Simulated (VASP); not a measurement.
Wanted: the native input for a VASP 6.6.1 run.

```
Task                               : single point
Functional                         : HSE06
Potentials or basis                : VASP PAW PBE potentials, release 64 (Sn_d, Se)
Cutoff                             : 520 eV
k mesh                             : 6 × 6 × 4
Occupations                        : gaussian, width 0.02 eV
Spin                               : no spin polarisation
Dipole correction                  : no
Grid for exact exchange (PRECFOCK) : Normal
Further INCAR settings             : ALGO = Normal; EDIFF = 1e-06; NBANDS = 20
Share of exact exchange            : 0.25
Screening parameter                : 0.2079 1/Å
```

SnSe2:

```
Sn Se
1.0
     3.82141    0.00000    0.00000
    -1.91071    3.30944    0.00000
     0.00000    0.00000    6.66432
Sn Se
1 2
Direct
  0.00000 0.00000 0.00000
  0.33333 0.66667 0.23445
  0.66667 0.33333 0.76555
```

The input as run:

POSCAR

```
SnSe2
1.0
    3.8214144174      0.0000000000      0.0000000000
   -1.9107072087      3.3094419639      0.0000000000
    0.0000000000      0.0000000000      6.6643236465
Sn Se
1 2
Direct
    0.0000000000      0.0000000000      0.0000000000
    0.3333333333      0.6666666667      0.2344476772
    0.6666666667      0.3333333333      0.7655523228
```

INCAR.step1

```
ALGO = Normal
EDIFF = 1E-5
ENCUT = 520
GGA = PE
ISIF = 2
ISMEAR = 0
KPAR = 4
LASPH = True
LCHARG = False
LREAL = False
LWAVE = True
NBANDS = 20
NELM = 60
PREC = Accurate
SIGMA = 0.02
```

INCAR.step2

```
ALGO = Normal
EDIFF = 1E-6
ENCUT = 520
GGA = PE
HFSCREEN = 0.2079
ISIF = 2
ISMEAR = 0
ISTART = 1
KPAR = 4
LASPH = True
LCHARG = False
LHFCALC = True
LREAL = False
LWAVE = False
NBANDS = 20
NELM = 60
PREC = Accurate
PRECFOCK = Normal
SIGMA = 0.02
```

KPOINTS

```
k-points
0
Gamma
  6 6 4
```

Potentials or basis: VASP PAW PBE potentials, release 64 (Sn_d, Se).

Run with:

```sh
$ cat potpaw_PBE.64/Sn_d/POTCAR potpaw_PBE.64/Se/POTCAR > POTCAR
$ cp INCAR.step1 INCAR
$ mpirun -np 4 vasp_std > vasp.out
$ cp INCAR.step2 INCAR
$ mpirun -np 4 vasp_std > vasp.out
```

Results of the run:

```yaml
Pressure: 0.2 GPa
Largest_force: 0.021 eV/Å
Band_gap_on_the_k_mesh: 1.45 eV (least direct gap 1.89 eV)
```

Caveat: the PAW data sets were made with another functional, which shifts forces and pressure a little; spin-orbit coupling is left out, which moves the levels of the heavy elements; this functional lacks dispersion, which binds layers or chains, so the pressure and a relaxed spacing across them are unreliable.

Run time: 17 min on 4 MPI ranks on Intel(R) Xeon(R) 6975P-C (Granite Rapids) (shared host), peak memory 0.34 GiB a rank.
